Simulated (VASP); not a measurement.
The system is MnF2.

```xyz
6
Lattice="4.8738 0.0000 0.0000 0.0000 4.8738 0.0000 0.0000 0.0000 3.3107" Properties=species:S:1:pos:R:3 pbc="T T T"
Mn    0.0000    0.0000    0.0000
Mn    2.4369    2.4369    1.6554
F     1.4880    1.4880    0.0000
F     0.9489    3.9249    1.6554
F     3.3858    3.3858    0.0000
F     3.9249    0.9489    1.6554
```

Base run:

| Property | Result |
| --- | --- |
| Program | VASP 6.6.1 |
| Functional | PBE |
| Potentials or basis | VASP PAW PBE potentials, release 64 (Mn_pv, F) |
| Cutoff | 520 eV |
| k mesh | 6 × 6 × 8 |
| Occupations | fermi-dirac, width 0.05 eV |
| Spin | no spin polarisation |

Its results: band gap on the k mesh zero (bands 27 and 28 overlap by 0.19 eV); pressure -15.7 GPa; largest force 0.031 eV/Å.

Problem. The run is repeated on the same cell with these changes: further incar settings from ALGO = Normal; EDIFF = 1e-06; NBANDS = 36 to ALGO = Normal; EDIFF = 1e-07; NBANDS = 36; hubbard terms from none to Mn d U = 4.0 eV. What comes out?

Solution. Band gap on the k mesh zero (bands 27 and 28 overlap by 0.26 eV); pressure -11.1 GPa; largest force 0.039 eV/Å.

Caveats: the cell stands under tension; the run has no spin polarisation; semilocal functionals often make such compounds metallic where correlation or magnetic order opens a gap, which also shifts bond lengths (at least some runs); U without spin polarisation on a metal has little footing (at least some runs).

Wall-clock times with 6 atoms in the input: PBE single point, 42 s; PBE+U single point, 54 s. They ran on one MPI rank of Intel Xeon 6975P-C (Granite Rapids). Launch command: `mpirun -np 1 vasp_std > vasp.out`. The times give a sense of scale, and aren't a controlled comparison. The hosts were shared with other jobs.
